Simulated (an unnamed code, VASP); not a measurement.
Given: the input of a run of VASP 6.6.1 on ZnSiP2.

The input INCAR:

```
  ALGO = Normal
  EDIFF = 1E-6
  ENCUT = 500
  GGA_COMPAT = F
  ISIF = 2
  ISMEAR = -1
  LASPH = T
  LCHARG = T
  LELF = T
  LREAL = F
  LVHAR = T
  LWAVE = F
  NBANDS = 36
  NELM = 120
  PREC = Accurate
  SIGMA = 0.05
```

KPOINTS

```
k-points
0
Gamma
  7 7 7
```

The input POSCAR:

```
ZnSiP2
1.0
   -2.7044964916      2.7044964916      5.2646676057
    2.7044964916     -2.7044964916      5.2646676057
    2.7044964916      2.7044964916     -5.2646676057
Zn P Si
2 4 2
Direct
    0.7500000000      0.2500000000      0.5000000000
    0.0000000000      0.0000000000      0.0000000000
    0.1423012000      0.6250000000      0.0173012000
    0.6076988000      0.1250000000      0.9826988000
    0.8750000000      0.8576988000      0.4826988000
    0.3750000000      0.3923012000      0.5173012000
    0.2500000000      0.7500000000      0.5000000000
    0.5000000000      0.5000000000      0.0000000000
```

Potentials or basis: VASP PAW LDA potentials, release 64 (Zn, P, Si).

The run is started by

```sh
$ cat potpaw_LDA.64/Zn/POTCAR potpaw_LDA.64/P/POTCAR potpaw_LDA.64/Si/POTCAR > POTCAR
$ mpirun -np 1 vasp_std > vasp.out
```

Task: Translate it to the unnamed code. Potentials there: unnamed-code PAW.

Result: As run (the cutoff follows the program's own potentials):

File input.yaml:

```yaml
crystal:
  lattice:
    - [-2.7044964916, 2.7044964916, 5.2646676057]
    - [2.7044964916, -2.7044964916, 5.2646676057]
    - [2.7044964916, 2.7044964916, -5.2646676057]
  atoms:
    - { symbol: Zn, position: [0.75, 0.25, 0.5] }
    - { symbol: Zn, position: [0.0, 0.0, 0.0] }
    - { symbol: P, position: [0.1423012, 0.625, 0.0173012] }
    - { symbol: P, position: [0.6076988, 0.125, 0.9826988] }
    - { symbol: P, position: [0.875, 0.8576988, 0.4826988] }
    - { symbol: P, position: [0.375, 0.3923012, 0.5173012] }
    - { symbol: Si, position: [0.25, 0.75, 0.5] }
    - { symbol: Si, position: [0.5, 0.5, 0.0] }
hamiltonian:
  xc: lda
  pseudopotentials: { kind: paw }
kpoints:
  mp_grid: { grid: [7, 7, 7] }
scf:
  occupations: { method: fermi_dirac, width: 0.05 }
output:
  forces: true
  stress: true
  eigenvalues: true
```

Potentials or basis: unnamed-code PAW.

Launch:

```console
$ dft run input.yaml --threads 4 --pin off --max-ram 11264MiB --backend cpu --events-out ev --progress --plain --runs-dir out
```

Both were run:

|  | VASP | unnamed code | unnamed code less VASP |
| --- | --- | --- | --- |
| gap on the k mesh at the Fermi level (eV) | 1.23 | 1.23 | 0.000 |
| least direct gap on the mesh (eV) | 1.23 | 1.23 | 0.000 |
| pressure (GPa) | -4.4 | -4.5 | -0.11 |
| traceless stress, the component that is largest in VASP (GPa) | 0.13 | 0.13 | +0.007 |
| rms of the force components (eV/Å) | 0.059 | 0.071 | +0.0112 |

LDA's correlation is that of Perdew and Zunger in VASP and of Perdew and Wang (1992) in the unnamed code. Atom by atom the forces differ by 0.011 eV/Å (rms over components).

Noted on the unnamed code's run: odd divisions of the mesh miss points on the zone boundary, where band edges often lie, so the gap on the mesh can be too wide.

Time and hardware:

|  | VASP | unnamed code |
| --- | --- | --- |
| wall time | not given | 6.8 s |
| run on | 1 core | 4 threads |
| processor | Intel Xeon Platinum 8375C (Ice Lake) | Intel Xeon Platinum 8375C (Ice Lake) |
| launch command | `mpirun -np 1 vasp_std > vasp.out` | `dft run input.yaml --threads 4 --pin off --max-ram 11264MiB --backend cpu --events-out ev --progress --plain --runs-dir out` |

Each time is that of a single run on a shared host, so it is rough. A time includes anything else that the run computed. The unnamed code was a development build. These times show the scale of the cost.
